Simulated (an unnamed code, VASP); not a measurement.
**ScInS3 in VASP and in the unnamed code**

```xyz
5
Lattice="4.9353 0.0000 0.0000 0.0000 4.9353 0.0000 0.0000 0.0000 4.9353" Properties=species:S:1:pos:R:3 pbc="T T T"
Sc    0.0000    0.0000    0.0000
In    2.4676    2.4676    2.4676
S     0.0000    2.4676    2.4676
S     2.4676    0.0000    2.4676
S     2.4676    2.4676    0.0000
```

Change from the starting cell: species swapped into the Ca3GeN type (Pm-3m, No. 221).

Alike in both runs: functional PBE; k mesh 8 × 8 × 8; occupations gaussian, width 0.1 eV; no spin polarisation.

The unnamed code relaxed the structure, and its values are those at the end. VASP's run is a single point on that final structure, the one shown.

```csv
,VASP,unnamed code
version,VASP 6.6.1,unnamed code
potentials or method,"VASP PAW PBE potentials, release 64 (Sc_sv, In_d, S)","scalar-relativistic, plane waves, PAW"
plane-wave cutoff (eV),520,420
valence electrons in the cell,42,42
```

|  | VASP | unnamed code | unnamed code less VASP |
| --- | --- | --- | --- |
| gap on the k mesh at the Fermi level (eV) | none | none | - |
| pressure (GPa) | 0.0 | 0.0 | +0.04 |

A gap of «none» marks a metal or a gap that the smearing closes.

How long it took:

- unnamed code: 56 s of wall time on 1 thread of an Intel Xeon at 2.5 GHz (Skylake/Cascade Lake), started by `dft run input.yaml --threads 1 --pin off --max-ram 2560MiB --backend cpu --events-out ev --progress --plain --runs-dir out`.

Each run was timed once on a host shared with other jobs, which can slow it. The unnamed code's time covers its whole relaxation, of 3 steps. The unnamed code was a development build. These times show the scale of the cost.
